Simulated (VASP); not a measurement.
A run of VASP 6.6.1 is set up as follows.

INCAR

```
  PREC = Accurate
  ENCUT = 520
  EDIFF = 1E-6
  ISMEAR = 0
  SIGMA = 0.1
  LREAL = F
  LASPH = T
  NELM = 80
  ALGO = Normal
  ISIF = 2
  LWAVE = F
  LCHARG = F
  GGA = PE
  NBANDS = 34
```

Contents of KPOINTS:

```
Automatic mesh
0
Gamma
  3 3 4
```

Contents of POSCAR:

```
LiCl3
1.0
    6.3997562078      0.0000000000      0.0000000000
   -3.1998781039      5.5423514540      0.0000000000
    0.0000000000      0.0000000000      5.1367917900
Li Cl
2 6
Direct
    0.3333333333      0.6666666667      0.2500000000
    0.6666666667      0.3333333333      0.7500000000
    0.8330000000      0.6660000000      0.2500000000
    0.1670000000      0.8330000000      0.7500000000
    0.3340000000      0.1670000000      0.2500000000
    0.1670000000      0.3340000000      0.7500000000
    0.8330000000      0.1670000000      0.2500000000
    0.6660000000      0.8330000000      0.7500000000
```

Potentials or basis: VASP PAW PBE potentials, release 64 (Li_sv, Cl).

Run with:

```console
$ cat potpaw_PBE.64/Li_sv/POTCAR potpaw_PBE.64/Cl/POTCAR > POTCAR
$ mpirun -np 1 vasp_std > vasp.out
```

(1) Estimate the largest force.

(2) Predict the band gap on the k mesh.

## Answers

(1) 0.394 eV/Å.

(2) zero (bands 24 and 25 overlap by 0.55 eV).

Caveat: the k points lie up to 0.38 Å⁻¹ apart, too coarse for converged energies and pressures of a metal.

Time and hardware: the PBE single point behind this (8 atoms in its input) took 94 s of wall time on one MPI rank of Intel Xeon 8259CL. The host was shared with other jobs.
